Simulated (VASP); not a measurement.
# SrTiO3 in VASP: notebook

The runs below take SrTiO3 through single point, relaxation of cell and atoms, with r2SCAN+U.

All numbers are computed with VASP 6.6.1; they aren't measurements. Logs are shortened: lines on timing, memory, paths and dates and some standing lists are left out, and cuts for length are marked.

## Step 1: The cell of the first run

The structure is cubic, space group Pm-3m (No. 221). The conventional cell has a = 3.829 Å, b = 3.829 Å, c = 3.829 Å, α = 90.00°, β = 90.00°, γ = 90.00°. Sr (site symmetry m-3m) has 12 O at 2.71 Å and 8 Ti at 3.32 Å within 3.6 Å. Within 2.5 Å of Ti (site symmetry m-3m) lie 6 O at 1.91 Å. O (site symmetry 4/mmm) has 2 Ti at 1.91 Å within 2.5 Å.

## Step 2: Single point, r2SCAN+U

The input, POSCAR:

```
SrTiO3
1.0
    3.8287631258      0.0000000000      0.0000000000
    0.0000000000      3.8287631258      0.0000000000
    0.0000000000      0.0000000000      3.8287631258
Sr Ti O
1 1 3
Direct
    0.0000000000      0.0000000000      0.0000000000
    0.5000000000      0.5000000000      0.5000000000
    0.5000000000      0.0000000000      0.5000000000
    0.5000000000      0.5000000000      0.0000000000
    0.0000000000      0.5000000000      0.5000000000
```

The input, INCAR.step1:

```
  PREC = Accurate
  ENCUT = 1480
  ISMEAR = 0
  SIGMA = 0.02
  LREAL = F
  LASPH = T
  NELM = 200
  LMAXMIX = 4
  LDAU = T
  LDAUTYPE = 2
  LDAUL = -1 2 -1
  LDAUU = 0 4 0
  LDAUJ = 0 0 0
  NBANDS = 28
  GGA = PE
  ALGO = Normal
  EDIFF = 1E-5
  LWAVE = T
  LCHARG = F
  GGA_COMPAT = F
```

The input, INCAR.step2:

```
  PREC = Accurate
  ENCUT = 1480
  EDIFF = 1E-6
  ISMEAR = 0
  SIGMA = 0.02
  LREAL = F
  LASPH = T
  NELM = 200
  ALGO = Normal
  ISIF = 2
  LWAVE = F
  LCHARG = F
  LMAXMIX = 4
  LDAU = T
  LDAUTYPE = 2
  LDAUL = -1 2 -1
  LDAUU = 0 4 0
  LDAUJ = 0 0 0
  LDAUPRINT = 1
  METAGGA = R2SCAN
  LMIXTAU = T
  NBANDS = 28
  ISTART = 1
  GGA_COMPAT = F
```

The input, KPOINTS:

```
Automatic mesh
0
Gamma
  6 6 6
```

Potentials or basis: VASP PAW PBE potentials, release 64 (Sr_sv, Ti_sv, O_h).

On the command line:

```bash
$ cat potpaw_PBE.64/Sr_sv/POTCAR potpaw_PBE.64/Ti_sv/POTCAR potpaw_PBE.64/O_h/POTCAR > POTCAR
$ cp INCAR.step1 INCAR
$ mpirun -np 1 vasp_std > vasp.out
$ cp INCAR.step2 INCAR
$ mpirun -np 1 vasp_std > vasp.out
```

OUTCAR:

```text
PREC = Accurate
   ENCUT = 1480
   EDIFF = 1E-6
   ISMEAR = 0
   LREAL = F
   LASPH = T
   NELM = 200
   ISIF = 2
   METAGGA = R2SCAN
   ISTART = 1

 ion  position               nearest neighbor table
   1  0.000  0.000  0.000-   3 2.71   4 2.71   5 2.71   3 2.71   5 2.71   4 2.71   5 2.71   5 2.71
                             3 2.71   4 2.71   3 2.71   4 2.71   2 3.32   2 3.32   2 3.32   2 3.32
   2  0.500  0.500  0.500-   3 1.91   4 1.91   5 1.91   4 1.91   3 1.91   5 1.91   1 3.32   1 3.32
                             1 3.32   1 3.32   1 3.32   1 3.32   1 3.32   1 3.32
   3  0.500  0.000  0.500-   2 1.91   2 1.91   1 2.71   1 2.71   1 2.71   1 2.71
   4  0.500  0.500  0.000-   2 1.91   2 1.91   1 2.71   1 2.71   1 2.71   1 2.71
   5  0.000  0.500  0.500-   2 1.91   2 1.91   1 2.71   1 2.71   1 2.71   1 2.71

  LATTYP: Found a simple cubic cell.
 ALAT       =     3.8287631258

  Lattice vectors:

 A1 = (   3.8287631258,   0.0000000000,   0.0000000000)
 A2 = (   0.0000000000,   3.8287631258,   0.0000000000)
 A3 = (   0.0000000000,   0.0000000000,   3.8287631258)

Analysis of symmetry for initial positions (statically):
=====================================================================
 Subroutine PRICEL returns:
 Original cell was already a primitive cell.

 Routine SETGRP: Setting up the symmetry group for a
 simple cubic supercell.

 Subroutine GETGRP returns: Found 48 space group operations
 (whereof 48 operations were pure point group operations)
 out of a pool of 48 trial point group operations.

The static configuration has the point symmetry O_h .

Analysis of symmetry for dynamics (positions and initial velocities):
=====================================================================
 Subroutine PRICEL returns:
 Original cell was already a primitive cell.

 Routine SETGRP: Setting up the symmetry group for a
 simple cubic supercell.

 Subroutine GETGRP returns: Found 48 space group operations
 (whereof 48 operations were pure point group operations)
 out of a pool of 48 trial point group operations.

The dynamic configuration has the point symmetry O_h .

 Subroutine INISYM returns: Found 48 space group operations
 (whereof 48 operations are pure point group operations),
 and found     1 'primitive' translations

----------------------------------------------------------------------------------------

                                     Primitive cell

  volume of cell :      56.1275

  direct lattice vectors                    reciprocal lattice vectors
     3.828763126  0.000000000  0.000000000     0.261180952  0.000000000  0.000000000
     0.000000000  3.828763126  0.000000000     0.000000000  0.261180952  0.000000000
     0.000000000  0.000000000  3.828763126     0.000000000  0.000000000  0.261180952

  length of vectors
     3.828763126  3.828763126  3.828763126     0.261180952  0.261180952  0.261180952

  position of ions in fractional coordinates (direct lattice)
     0.000000000  0.000000000  0.000000000
     0.500000000  0.500000000  0.500000000
     0.500000000  0.000000000  0.500000000
     0.500000000  0.500000000  0.000000000
     0.000000000  0.500000000  0.500000000

  ion indices of the primitive-cell ions
   primitive index   ion index
                 1           1
                 2           2
                 3           3
                 4           4
                 5           5

----------------------------------------------------------------------------------------

 KPOINTS: Automatic mesh

[... 50 lines left out ...]
   NGX,Y,Z   is equivalent  to a cutoff of  20.84, 20.84, 20.84 a.u.
   NGXF,Y,Z  is equivalent  to a cutoff of  41.68, 41.68, 41.68 a.u.
 SYSTEM =  unknown system
   PREC   = accura    normal or accurate (medium, high low for compatibility)
   ISTART =      1    job   : 0-new  1-cont  2-samecut
   ICHARG =      0    charge: 1-file 2-atom 10-const
   ISPIN  =      1    spin polarized calculation?
   LNONCOLLINEAR =      F non collinear calculations
   LSORBIT =      F    spin-orbit coupling
   LASPH  =      T    aspherical Exc in radial PAW
   ENCUT  = 1480.0 eV 108.78 Ry   10.43 a.u.  12.01 12.01 12.01*2*pi/ulx,y,z
   NELM   =    200;   NELMIN=  2; NELMDL=  0     # of ELM steps
   EDIFF  = 0.1E-05   stopping-criterion for ELM
   LREAL  =      F    real-space projection
   EDIFFG = 0.1E-04   stopping-criterion for IOM
   NSW    =      0    number of steps for IOM
   IBRION =     -1    ionic relax: 0-MD 1-quasi-New 2-CG
   NFREE  =      0    steps in history (QN), initial steepest desc. (CG)
   ISIF   =      2    stress and relaxation
   ISYM   =      2    0-nonsym 1-usesym 2-fastsym
   POTIM  = 0.5000    time-step for ionic-motion
   TEBEG  =    0.0;   TEEND  =   0.0 temperature during run
   PSTRESS=    0.0 pullay stress
   NELECT =      40.0000    total number of electrons
   NUPDOWN=      -1.0000    fix difference up-down
   EMIN   =  10.00;   EMAX   =-10.00  energy-range for DOS
   EFERMI =   0.00;   METHOD = LEGACY
   ISMEAR =     0;   SIGMA  =   0.02  broadening in eV -4-tet -1-fermi 0-gaus
   EFERMI_NEDOS =   21; number of points for ismear=-14 and -15
   IALGO  =     38    algorithm
   IMIX   =      4    mixing-type and parameters
     AMIX     =   0.40;   BMIX     =  1.00
     AMIX_MAG =   1.60;   BMIX_MAG =  1.00
  volume/ion in A,a.u.               =      11.23        75.75
  Fermi-wavevector in a.u.,A,eV,Ry     =   1.462299  2.763345 29.093607  2.138320
  Thomas-Fermi vector in A             =   2.578529
   LORBIT       =      0    0 simple, 1 ext, 2 COOP (PROOUT), +10 PAW based schemes
 LDA+U is selected, type is set to LDAUTYPE =  2
   angular momentum for each species LDAUL =    -1    2   -1
   U (eV)           for each species LDAUU =   0.0  4.0  0.0
   J (eV)           for each species LDAUJ =   0.0  0.0  0.0
   METAGGA = R2SCAN    functional components
   LHFCALC =     F    Hartree Fock is set to
   AEXX    =    0.0000 exact exchange contribution
   IVDW    =     0    specifies the selected vdW correction
   LEPSILON=     F    determine dielectric tensor
   LRPA    =     F    only Hartree local field effects (RPA)
 non-spin polarized calculation
 Gauss-broadening in eV      SIGMA  =   0.02
  energy-cutoff  :     1480.00
  volume of cell :       56.13
 maximum number of plane-waves:      7272
   NGX = 25   NGY = 25   NGZ = 25

atom =   2  type =  2  l = 2

 onsite density matrix

spin component  1

  0.0987 -0.0000 -0.0000 -0.0000 -0.0000
 -0.0000  0.0987 -0.0000  0.0000 -0.0000
 -0.0000 -0.0000  0.2665  0.0000  0.0000
 -0.0000  0.0000  0.0000  0.0987  0.0000
 -0.0000 -0.0000  0.0000  0.0000  0.2665

spin component  2

  0.0987 -0.0000 -0.0000 -0.0000 -0.0000
 -0.0000  0.0987 -0.0000  0.0000 -0.0000
 -0.0000 -0.0000  0.2665  0.0000  0.0000
 -0.0000  0.0000  0.0000  0.0987  0.0000
 -0.0000 -0.0000  0.0000  0.0000  0.2665

 occupancies and eigenvectors

  o =  0.0987  v =  0.0000  0.2149 -0.0000  0.9766  0.0000  0.0000  0.0000  0.0000  0.0000  0.0000      0.0000  0.0000  0.0000  0.0000  0.0000  0.0000  0.0000  0.0000  0.0000  0.0000
  o =  0.0987  v =  0.0000  0.0000  0.0000  0.0000  0.0000  0.0000  0.2149 -0.0000  0.9766  0.0000      0.0000  0.0000  0.0000  0.0000  0.0000  0.0000  0.0000  0.0000  0.0000  0.0000
  o =  0.0987  v =  0.0000 -0.9766  0.0000  0.2149 -0.0000  0.0000  0.0000  0.0000  0.0000  0.0000      0.0000  0.0000  0.0000  0.0000  0.0000  0.0000  0.0000  0.0000  0.0000  0.0000
  o =  0.0987  v =  0.0000  0.0000  0.0000  0.0000  0.0000  0.0000 -0.9766  0.0000  0.2149 -0.0000      0.0000  0.0000  0.0000  0.0000  0.0000  0.0000  0.0000  0.0000  0.0000  0.0000
  o =  0.0987  v =  1.0000  0.0000  0.0000  0.0000  0.0000  0.0000  0.0000  0.0000  0.0000  0.0000      0.0000  0.0000  0.0000  0.0000  0.0000  0.0000  0.0000  0.0000  0.0000  0.0000
  o =  0.0987  v =  0.0000  0.0000  0.0000  0.0000  0.0000  1.0000  0.0000  0.0000  0.0000  0.0000      0.0000  0.0000  0.0000  0.0000  0.0000  0.0000  0.0000  0.0000  0.0000  0.0000
  o =  0.2665  v =  0.0000  0.0000  0.0000  0.0000  0.0000  0.0000  0.0000  0.0338 -0.0000 -0.9994      0.0000  0.0000  0.0000  0.0000  0.0000  0.0000  0.0000  0.0000  0.0000  0.0000
  o =  0.2665  v =  0.0000  0.0000  0.0338 -0.0000 -0.9994  0.0000  0.0000  0.0000  0.0000  0.0000      0.0000  0.0000  0.0000  0.0000  0.0000  0.0000  0.0000  0.0000  0.0000  0.0000
  o =  0.2665  v =  0.0000  0.0000  0.0000  0.0000  0.0000  0.0000  0.0000  0.9994  0.0000  0.0338      0.0000  0.0000  0.0000  0.0000  0.0000  0.0000  0.0000  0.0000  0.0000  0.0000
  o =  0.2665  v =  0.0000  0.0000  0.9994  0.0000  0.0338  0.0000  0.0000  0.0000  0.0000  0.0000      0.0000  0.0000  0.0000  0.0000  0.0000  0.0000  0.0000  0.0000  0.0000  0.0000

 number of electron      40.0000000 magnetization

 Free energy of the ion-electron system (eV)
  ---------------------------------------------------
  ext. energy  EPLUGINS =         0.00000000
  ---------------------------------------------------
  free energy    TOTEN  =       -60.47863722 eV

  energy without entropy =      -60.47863722  energy(sigma->0) =      -60.47863722

 E-fermi :   4.9870     XC(G=0): -12.2840

 val. band max:        4.8761157098   @ k =   0.5000   0.5000   0.5000
 cond. band min:       7.9014184566   @ k =   0.0000   0.0000   0.0000
 fundamental gap:      3.0253027469
 Fermi energy:         4.9870299690

 k-point     1 :       0.0000    0.0000    0.0000
  band No.  band energies     occupation
      1     -54.4584      2.00000
      2     -29.6519      2.00000
      3     -29.6519      2.00000
      4     -29.6519      2.00000
      5     -28.8079      2.00000
      6     -13.8127      2.00000
[... 609 lines left out ...]
     27      14.4497      0.00000
     28      14.4497      0.00000

------------------------ aborting loop because EDIFF is reached ----------------------------------------

  FORCE on cell =-STRESS in cart. coord.  units (eV):
  Direction    XX          YY          ZZ          XY          YZ          ZX
  --------------------------------------------------------------------------------------
  -------------------------------------------------------------------------------------
  Total        6.5865375      6.5865375      6.5865375      0.0000000      0.0000000     -0.0000000
  in kB      188.0148933    188.0148933    188.0148933      0.0000000      0.0000000     -0.0000000
  external PRESSURE =     188.0148933 kB  Pullay stress =       0.0000000 kB

 VOLUME and BASIS-vectors are now :
 -----------------------------------------------------------------------------
  energy-cutoff  :     1480.00
  volume of cell :       56.13
      direct lattice vectors                 reciprocal lattice vectors
     3.828763126  0.000000000  0.000000000     0.261180952  0.000000000  0.000000000
     0.000000000  3.828763126  0.000000000     0.000000000  0.261180952  0.000000000
     0.000000000  0.000000000  3.828763126     0.000000000  0.000000000  0.261180952

 POSITION                                       TOTAL-FORCE (eV/Angst)
 -----------------------------------------------------------------------------------
      0.00000      0.00000      0.00000         0.000000      0.000000      0.000000
      1.91438      1.91438      1.91438         0.000000      0.000000      0.000000
      1.91438      0.00000      1.91438         0.000000      0.000000      0.000000
      1.91438      1.91438      0.00000         0.000000      0.000000      0.000000
      0.00000      1.91438      1.91438         0.000000      0.000000      0.000000
 -----------------------------------------------------------------------------------
    total drift:                                0.000000     -0.000000     -0.000000

  FREE ENERGIE OF THE ION-ELECTRON SYSTEM (eV)
  ---------------------------------------------------
  free  energy   TOTEN  =       -60.4786372167 eV

  energy  without entropy=      -60.4786372167  energy(sigma->0) =      -60.47863722
```

It took 5.6 min on 1 thread of AMD EPYC 9R45 (Zen 5), shared host; peak memory 0.44 GiB.

Results:

| Item | Value |
| --- | --- |
| Free energy | -60.4786 eV |
| Pressure | 18.8 GPa |
| Band gap on the k mesh | 3.03 eV (least direct gap 3.42 eV) |

Levels at points of the mesh, in eV from the valence-band top:
| k point | band 17 | band 18 | band 19 | band 20 | band 21 | band 22 | band 23 | band 24 |
| --- | --- | --- | --- | --- | --- | --- | --- | --- |
| (0.00, 0.00, 0.00) | -1.33 | -0.40 | -0.40 | -0.40 | 3.03 | 3.03 | 3.03 | 5.10 |
| (0.50, 0.00, 0.00) | -2.40 | -2.21 | -0.83 | -0.83 | 3.26 | 5.09 | 5.09 | 5.14 |
| (0.50, 0.50, 0.00) | -1.88 | -1.69 | -1.69 | -0.10 | 5.12 | 5.12 | 5.64 | 6.23 |
| (0.50, 0.50, 0.50) | -3.85 | 0.00 | 0.00 | 0.00 | 5.90 | 5.90 | 5.90 | 7.84 |

Eigenvalues of the final occupation matrices:
```
    site  spin  trace               eigenvalues
site 2 d     1   0.83  0.10 0.10 0.10 0.27 0.27
site 2 d     2   0.83  0.10 0.10 0.10 0.27 0.27
```

Caveat: the cell stands under pressure; the PAW data sets were made with another functional, which shifts forces and pressure a little. A k mesh can miss the band edges.

(Continued in part 2 of 3.)
